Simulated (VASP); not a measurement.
A run of VASP 6.6.1:

INCAR

```
PREC     = Accurate       # precision mode
ENCUT    = 520            # plane-wave cutoff, eV
EDIFF    = 1E-6           # SCF threshold, eV
ISMEAR   = 0              # smearing method
SIGMA    = 0.1            # smearing width, eV
LREAL    = F              # projectors in reciprocal space
LASPH    = T              # aspherical terms in the spheres
NELM     = 150            # most SCF steps
ALGO     = Normal         # electronic algorithm
ISIF     = 2              # what is computed and relaxed
LWAVE    = F              # write WAVECAR
LCHARG   = T              # write CHGCAR
ISPIN    = 2              # spin polarisation
MAGMOM   = 0 0 0 0 0 0 1  # initial moments
LORBIT   = 11             # projections on sites
LMAXMIX  = 4              # l up to which the mixer works
LDIPOL   = T            
IDIPOL   = 3            
DIPOL    = 0.5 0.5 0.319
LELF     = T              # ELF
LVHAR    = T            
LVACPOTAV= T            
NBANDS   = 50             # bands
```

The input KPOINTS:

```
Automatic mesh
0
Gamma
  6 6 1
```

The input POSCAR:

```
Ta6F
1.0
    4.6002247516      0.0000000000      0.0000000000
   -2.3001123758      3.9839114980      0.0000000000
    0.0000000000      0.0000000000     21.4017722141
Ta F
6 1
Direct
    0.6666666667      0.3333333333      0.1869004099
    0.3333333333      0.6666666667      0.2307760729
    0.0000000000      0.0000000000      0.2746517360
    0.6666666667      0.3333333333      0.3157775353
    0.3333333333      0.6666666667      0.3543568624
    0.0000000000      0.0000000000      0.3925736677
    0.0000000000      0.0000000000      0.4799496094
```

Potentials or basis: VASP PAW LDA potentials, release 64 (Ta_pv, F).

Launch:

```sh
$ cat potpaw_LDA.64/Ta_pv/POTCAR potpaw_LDA.64/F/POTCAR > POTCAR
$ mpirun -np 1 vasp_std > vasp.out
```

Hardware: 1 thread of Intel(R) Xeon(R) Processor (Emerald Rapids), with other jobs on the host.

Question: Estimate the wall time of this run.

Answer: Run time: 13 min on 1 thread of Intel(R) Xeon(R) Processor (Emerald Rapids) (shared host), peak memory 0.53 GiB. Counts: scf iterations 33, k points 7.
